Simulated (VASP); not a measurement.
Here is a VASP 6.6.1 calculation.

File INCAR:

```
PREC = Accurate
ENCUT = 520
EDIFF = 1E-7
ISMEAR = -1
SIGMA = 0.05
LREAL = False
LASPH = True
NELM = 80
ALGO = Normal
ISIF = 2
LWAVE = False
LCHARG = True
LDIPOL = True
IDIPOL = 3
DIPOL = 0.5 0.5 0.500
GGA = PE
LELF = True
LVHAR = True
LVACPOTAV = True
NBANDS = 24
```

KPOINTS

```
regular mesh
0
Gamma
  10 10 1
```

File POSCAR:

```
Sb
1.0
    3.3880510205      0.0000000000      0.0000000000
    0.0000000000      3.3880510205      0.0000000000
    0.0000000000      0.0000000000     27.9786000000
Sb
6
Direct
    0.2500000000      0.2500000000      0.2859333695
    0.7500000000      0.7500000000      0.3715600217
    0.2500000000      0.2500000000      0.4571866739
    0.7500000000      0.7500000000      0.5428133261
    0.2500000000      0.2500000000      0.6284399783
    0.7500000000      0.7500000000      0.7140666305
```

Potentials or basis: VASP PAW PBE potentials, release 64 (Sb).

Launch:

```console
$ cat potpaw_PBE.64/Sb/POTCAR > POTCAR
$ mpirun -np 1 vasp_std > vasp.out
```

Question: Estimate the largest force.

Answer: 0.286 eV/Å.

Question: What does it give for the band gap on the k mesh?

Answer: Zero (bands 15 and 16 overlap by 3.37 eV).

Forces on the atoms (eV/Å):
```
Sb   0.000  0.000  0.285
Sb   0.000  0.000 -0.286
Sb   0.000  0.000 -0.112
Sb   0.000  0.000  0.112
Sb   0.000  0.000  0.286
Sb   0.000  0.000 -0.285
```

Caveat: spin-orbit coupling is left out, which moves the levels of the heavy elements.

The PBE single point behind this (6 atoms in its input) took 1.9 min of wall time on one MPI rank of Intel Xeon 6975P-C (Granite Rapids). The host was shared with other jobs.
